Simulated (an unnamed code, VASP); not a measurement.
One calculation of Ge, two programs

The input INCAR:

```
SYSTEM = Ge
  ALGO = Normal
  EDIFF = 1E-7
  ENCUT = 520
  GGA = PE
  ISIF = 2
  ISMEAR = -1
  LASPH = .TRUE.
  LCHARG = .FALSE.
  LREAL = .FALSE.
  LWAVE = .FALSE.
  NBANDS = 28
  NELM = 60
  PREC = Accurate
  SIGMA = 0.1
```

File KPOINTS:

```
k-points
0
G
  10 10 15
  0 0 0
```

POSCAR

```
Ge
1.0
    4.8424266916      0.0000000000      0.0000000000
   -2.4212133458      4.1936645309      0.0000000000
    0.0000000000      0.0000000000      2.7486779244
Ge
3
Direct
    0.0000000000      1.0000000000      0.0000000000
    0.3333333333      0.6666666667      0.5000000000
    0.6666666667      0.3333333333      0.5000000000
```

Input for the unnamed code:

```yaml
crystal:
  lattice:
    - [4.8424266916, 0.0, 0.0]
    - [-2.4212133458, 4.1936645309, 0.0]
    - [0.0, 0.0, 2.7486779244]
  atoms:
    - { symbol: Ge, position: [0.0, 1.0, 0.0] }
    - { symbol: Ge, position: [0.3333333333, 0.6666666667, 0.5] }
    - { symbol: Ge, position: [0.6666666667, 0.3333333333, 0.5] }
hamiltonian:
  xc: pbe
  pseudopotentials:
    kind: paw
    paw:
      Ge: "pseudopotentials/Ge.paw"
basis:
  ecutwfc: 420
  fft_grid_basis: typed
kpoints:
  mp_grid: { grid: [10, 10, 15], shift: [0, 0, 0] }
magnetization:
  spin_polarized: false
scf:
  occupations: { method: fermi_dirac, width: 0.1 }
output:
  stress: true
```

Alike in both runs: task single point; functional PBE; k mesh 10 × 10 × 15; occupations fermi-dirac, width 0.1 eV; no spin polarisation.

|  | VASP | unnamed code |
| --- | --- | --- |
| version | VASP 6.6.1 | unnamed code |
| potentials or method | VASP PAW PBE potentials, release 64 (Ge_d) | plane waves (420 eV) with PAW, scalar-relativistic |
| plane-wave cutoff (eV) | 520 | 420 |
| valence electrons in the cell | 42 | 42 |

|  | VASP | unnamed code | unnamed code less VASP |
| --- | --- | --- | --- |
| pressure (GPa) | 3.1 | 3.1 | -0.01 |
| traceless stress, the component that is largest in VASP (GPa) | 0.27 | 0.24 | -0.022 |

With one functional, cell and mesh, what is left measures potentials, basis and numerics.
